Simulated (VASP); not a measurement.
# Cr (Pm-3m) in VASP: further runs, part 2 of 2

VASP 6.6.1. The steps go on from the part before.

### 3 Single point, PBE

This run uses another cell than the first one, of 13.06 Å³/atom.

INCAR

```
SYSTEM = Cr
PREC = Accurate
ENCUT = 500
EDIFF = 1E-6
ISMEAR = -1
SIGMA = 0.06122561905347299
LREAL = .FALSE.
LASPH = .TRUE.
NELM = 120
ALGO = Normal
ISIF = 2
LWAVE = .FALSE.
LCHARG = .TRUE.
GGA = PE
LELF = .TRUE.
LVHAR = .TRUE.
NBANDS = 12
GGA_COMPAT = .FALSE.
```

KPOINTS

```
regular mesh
0
G
  23 23 23
  0 0 0
```

POSCAR

```
Cr
1.0
    2.3547220700      0.0000000000      0.0000000000
    0.0000000000      2.3547220700      0.0000000000
    0.0000000000      0.0000000000      2.3547220700
Cr
1
Direct
    0.0000000000      0.0000000000      0.0000000000
```

Potentials or basis: VASP PAW PBE potentials, release 64 (Cr_pv).

The run is started by

```sh
$ cat potpaw_PBE.64/Cr_pv/POTCAR > POTCAR
$ mpirun -np 1 vasp_std > vasp.out
```

OUTCAR:

```text
SYSTEM = Cr
   PREC = Accurate
   ENCUT = 500
   EDIFF = 1E-6
   ISMEAR = -1
   LREAL = .FALSE.
   LASPH = .TRUE.
   NELM = 120
   ISIF = 2
   GGA = PE

 ion  position               nearest neighbor table
   1  0.000  0.000  0.000-

  LATTYP: Found a simple cubic cell.
 ALAT       =     2.3547220700

  Lattice vectors:

 A1 = (   2.3547220700,   0.0000000000,   0.0000000000)
 A2 = (   0.0000000000,   2.3547220700,   0.0000000000)
 A3 = (   0.0000000000,   0.0000000000,   2.3547220700)

Analysis of symmetry for initial positions (statically):
=====================================================================
 Subroutine PRICEL returns:
 Original cell was already a primitive cell.

 Routine SETGRP: Setting up the symmetry group for a
 simple cubic supercell.

 Subroutine GETGRP returns: Found 48 space group operations
 (whereof 48 operations were pure point group operations)
 out of a pool of 48 trial point group operations.

The static configuration has the point symmetry O_h .

Analysis of symmetry for dynamics (positions and initial velocities):
=====================================================================
 Subroutine PRICEL returns:
 Original cell was already a primitive cell.

 Routine SETGRP: Setting up the symmetry group for a
 simple cubic supercell.

 Subroutine GETGRP returns: Found 48 space group operations
 (whereof 48 operations were pure point group operations)
 out of a pool of 48 trial point group operations.

The dynamic configuration has the point symmetry O_h .

 Subroutine INISYM returns: Found 48 space group operations
 (whereof 48 operations are pure point group operations),
 and found     1 'primitive' translations

----------------------------------------------------------------------------------------

                                     Primitive cell

  volume of cell :      13.0563

  direct lattice vectors                    reciprocal lattice vectors
     2.354722070  0.000000000  0.000000000     0.424678569  0.000000000  0.000000000
     0.000000000  2.354722070  0.000000000     0.000000000  0.424678569  0.000000000
     0.000000000  0.000000000  2.354722070     0.000000000  0.000000000  0.424678569

  length of vectors
     2.354722070  2.354722070  2.354722070     0.424678569  0.424678569  0.424678569

  position of ions in fractional coordinates (direct lattice)
     0.000000000  0.000000000  0.000000000

  ion indices of the primitive-cell ions
   primitive index   ion index
                 1           1

----------------------------------------------------------------------------------------

 KPOINTS: regular mesh

Automatic generation of k-mesh.
 Grid dimensions read from file:
 generate k-points for:   23   23   23

 Generating k-lattice:

  Cartesian coordinates                     Fractional coordinates (reciprocal lattice)
     0.018464286  0.000000000  0.000000000     0.043478261  0.000000000  0.000000000
     0.000000000  0.018464286  0.000000000     0.000000000  0.043478261  0.000000000
     0.000000000  0.000000000  0.018464286     0.000000000  0.000000000  0.043478261

  Length of vectors
     0.018464286  0.018464286  0.018464286

  Shift w.r.t. Gamma in fractional coordinates (k-lattice)
     0.000000000  0.000000000  0.000000000

 Subroutine IBZKPT returns following result:
 ===========================================

 Found    364 irreducible k-points:

 Following reciprocal coordinates:
            Coordinates               Weight
  0.000000  0.000000  0.000000      1.000000
  0.043478  0.000000  0.000000      6.000000
  0.086957  0.000000  0.000000      6.000000
  0.130435  0.000000  0.000000      6.000000
  0.173913  0.000000  0.000000      6.000000
  0.217391  0.000000  0.000000      6.000000
[... 16 lines left out ...]
  0.478261  0.043478  0.000000     24.000000
  0.086957  0.086957  0.000000     12.000000
 [... further k-points ...]
   k-points           NKPTS =    364   k-points in BZ     NKDIM =    364   number of bands    NBANDS=     12
   number of dos      NEDOS =    301   number of ions     NIONS =      1
   total plane-waves  NPLWV =   5832
   dimension x,y,z NGX =    18 NGY =   18 NGZ =   18
   dimension x,y,z NGXF=    36 NGYF=   36 NGZF=   36
   ions per type =               1
   NGX,Y,Z   is equivalent  to a cutoff of  12.71, 12.71, 12.71 a.u.
   NGXF,Y,Z  is equivalent  to a cutoff of  25.42, 25.42, 25.42 a.u.
 SYSTEM =  Cr
   PREC   = accura    normal or accurate (medium, high low for compatibility)
   ISTART =      0    job   : 0-new  1-cont  2-samecut
   ICHARG =      2    charge: 1-file 2-atom 10-const
   ISPIN  =      1    spin polarized calculation?
   LNONCOLLINEAR =      F non collinear calculations
   LSORBIT =      F    spin-orbit coupling
   LASPH  =      T    aspherical Exc in radial PAW
   ENCUT  =  500.0 eV  36.75 Ry    6.06 a.u.   4.29  4.29  4.29*2*pi/ulx,y,z
   NELM   =    120;   NELMIN=  2; NELMDL= -5     # of ELM steps
   EDIFF  = 0.1E-05   stopping-criterion for ELM
   LREAL  =      F    real-space projection
   EDIFFG = 0.1E-04   stopping-criterion for IOM
   NSW    =      0    number of steps for IOM
   IBRION =     -1    ionic relax: 0-MD 1-quasi-New 2-CG
   NFREE  =      0    steps in history (QN), initial steepest desc. (CG)
   ISIF   =      2    stress and relaxation
   ISYM   =      2    0-nonsym 1-usesym 2-fastsym
   POTIM  = 0.5000    time-step for ionic-motion
   TEBEG  =    0.0;   TEEND  =   0.0 temperature during run
   PSTRESS=    0.0 pullay stress
   NELECT =      12.0000    total number of electrons
   NUPDOWN=      -1.0000    fix difference up-down
   EMIN   =  10.00;   EMAX   =-10.00  energy-range for DOS
   EFERMI =   0.00;   METHOD = LEGACY
   ISMEAR =    -1;   SIGMA  =   0.06  broadening in eV -4-tet -1-fermi 0-gaus
   EFERMI_NEDOS =   21; number of points for ismear=-14 and -15
   IALGO  =     38    algorithm
   IMIX   =      4    mixing-type and parameters
     AMIX     =   0.40;   BMIX     =  1.00
     AMIX_MAG =   1.60;   BMIX_MAG =  1.00
  volume/ion in A,a.u.               =      13.06        88.11
  Fermi-wavevector in a.u.,A,eV,Ry     =   1.591704  3.007884 34.470647  2.533521
  Thomas-Fermi vector in A             =   2.690203
   LORBIT       =      0    0 simple, 1 ext, 2 COOP (PROOUT), +10 PAW based schemes
   GGA     = PE    functional components
   LHFCALC =     F    Hartree Fock is set to
   AEXX    =    0.0000 exact exchange contribution
   IVDW    =     0    specifies the selected vdW correction
   LEPSILON=     F    determine dielectric tensor
   LRPA    =     F    only Hartree local field effects (RPA)
 non-spin polarized calculation
  energy-cutoff  :      500.00
  volume of cell :       13.06
 maximum number of plane-waves:       342
 NGX is ok and might be reduce to    18
   NGX =  9   NGY =  9   NGZ =  9

 number of electron      12.0000015 magnetization

 Free energy of the ion-electron system (eV)
  ---------------------------------------------------
  ext. energy  EPLUGINS =         0.00000000
  ---------------------------------------------------
  free energy    TOTEN  =        -8.50383556 eV

  energy without entropy =       -8.48593036  energy(sigma->0) =       -8.49488296

 E-fermi :   9.4024     XC(G=0): -12.8473

 val. band max:        9.3965296169   @ k =   0.3478   0.3043   0.1739
 cond. band min:       9.4096738755   @ k =   0.3043   0.3043   0.0870
 fundamental gap:      0.0131442586
 Fermi energy:         9.4024391126

 k-point     1 :       0.0000    0.0000    0.0000
  band No.  band energies     occupation
      1     -33.1509      2.00000
      2     -33.1509      2.00000
      3     -33.1509      2.00000
      4       2.1280      2.00000
      5       6.3093      2.00000
      6       6.3093      2.00000
      7      11.7980      0.00000
      8      11.7980      0.00000
      9      11.7980      0.00000
     10      16.9092      0.00000
     11      28.7540      0.00000
     12      28.7540      0.00000
[... 331 lines left out ...]
 k-point    24 :       0.0870    0.0870    0.0000
  band No.  band energies     occupation
      1     -33.2222      2.00000
      2     -33.2132      2.00000
      3     -33.1384      2.00000
      4       2.5975      2.00000
      5       6.4676      2.00000
      6       6.5886      2.00000
      7      11.4746      0.00000
      8      11.6231      0.00000
      9      11.6832      0.00000
     10      16.9092      0.00000
     11      26.9238      0.00000
     12      27.2129      0.00000

 [... further k-points ...]

------------------------ aborting loop because EDIFF is reached ----------------------------------------

  FORCE on cell =-STRESS in cart. coord.  units (eV):
  Direction    XX          YY          ZZ          XY          YZ          ZX
  --------------------------------------------------------------------------------------
  -------------------------------------------------------------------------------------
  Total       -0.3015757     -0.3015757     -0.3015757      0.0000000     -0.0000000      0.0000000
  in kB      -37.0073456    -37.0073456    -37.0073456      0.0000000     -0.0000000      0.0000000
  external PRESSURE =     -37.0073456 kB  Pullay stress =       0.0000000 kB

 VOLUME and BASIS-vectors are now :
 -----------------------------------------------------------------------------
  energy-cutoff  :      500.00
  volume of cell :       13.06
      direct lattice vectors                 reciprocal lattice vectors
     2.354722070  0.000000000  0.000000000     0.424678569  0.000000000  0.000000000
     0.000000000  2.354722070  0.000000000     0.000000000  0.424678569  0.000000000
     0.000000000  0.000000000  2.354722070     0.000000000  0.000000000  0.424678569

 POSITION                                       TOTAL-FORCE (eV/Angst)
 -----------------------------------------------------------------------------------
      0.00000      0.00000      0.00000         0.000000      0.000000      0.000000
 -----------------------------------------------------------------------------------
    total drift:                                0.000000      0.000000     -0.000000

  FREE ENERGIE OF THE ION-ELECTRON SYSTEM (eV)
  ---------------------------------------------------
  free  energy   TOTEN  =        -8.5038355638 eV

  energy  without entropy=       -8.4859303587  energy(sigma->0) =       -8.49488296
```

OSZICAR:

```text
N       E                     dE             d eps       ncg     rms          rms(c)
DAV:   1     0.817844427688E+02    0.81784E+02   -0.69983E+03  8748   0.114E+03
DAV:   2    -0.828785938770E+01   -0.90072E+02   -0.86437E+02  8872   0.289E+02
DAV:   3    -0.959595869577E+01   -0.13081E+01   -0.13001E+01  9700   0.424E+01
DAV:   4    -0.960370181544E+01   -0.77431E-02   -0.77429E-02  9500   0.326E+00
DAV:   5    -0.960380810740E+01   -0.10629E-03   -0.10629E-03  9684   0.353E-01    0.103E+01
DAV:   6    -0.851974331671E+01    0.10841E+01   -0.38093E+00  9196   0.290E+01    0.174E+00
DAV:   7    -0.850779741884E+01    0.11946E-01   -0.59858E-02  8972   0.360E+00    0.999E-01
DAV:   8    -0.850392861332E+01    0.38688E-02   -0.37995E-03  9688   0.729E-01    0.103E-01
DAV:   9    -0.850385263060E+01    0.75983E-04   -0.43737E-04  9076   0.294E-01    0.295E-02
DAV:  10    -0.850383648347E+01    0.16147E-04   -0.14502E-05  9660   0.560E-02    0.265E-03
DAV:  11    -0.850383556377E+01    0.91969E-06   -0.14909E-07  5384   0.510E-03
   1 F= -.85038356E+01 E0= -.84948830E+01  d E =-.179052E-01
```

stdout:

```text
POSCAR found type information on POSCAR Cr
 POSCAR found :  1 types and       1 ions
 scaLAPACK will be used
 LDA part: xc-table for (Slater+PW92), standard interpolation
 POSCAR, INCAR and KPOINTS ok, starting setup
 FFT: planning ... GRIDC
 FFT: planning ... GRID_SOFT
 FFT: planning ... GRID
 WAVECAR not read
 entering main loop
```

It took 64 s on 1 thread of AMD EPYC 7R13, shared host; peak memory 0.13 GiB.

Results:

```
Free energy            : -8.5038 eV
Pressure               : -3.7 GPa
Band gap on the k mesh : zero (bands 6 and 7 overlap by 1.64 eV)
```

Levels at points of the mesh, in eV from the Fermi level:
| k point | band 2 | band 3 | band 4 | band 5 | band 6 | band 7 | band 8 | band 9 | band 10 | band 11 |
| --- | --- | --- | --- | --- | --- | --- | --- | --- | --- | --- |
| (0.00, 0.00, 0.00) | -42.55 | -42.55 | -7.27 | -3.09 | -3.09 | 2.40 | 2.40 | 2.40 | 7.51 | 19.35 |

Caveat: the cell stands under tension; the run has no spin polarisation. Spin polarisation is off, so any magnetic state and its effect on volume and gap are missing.
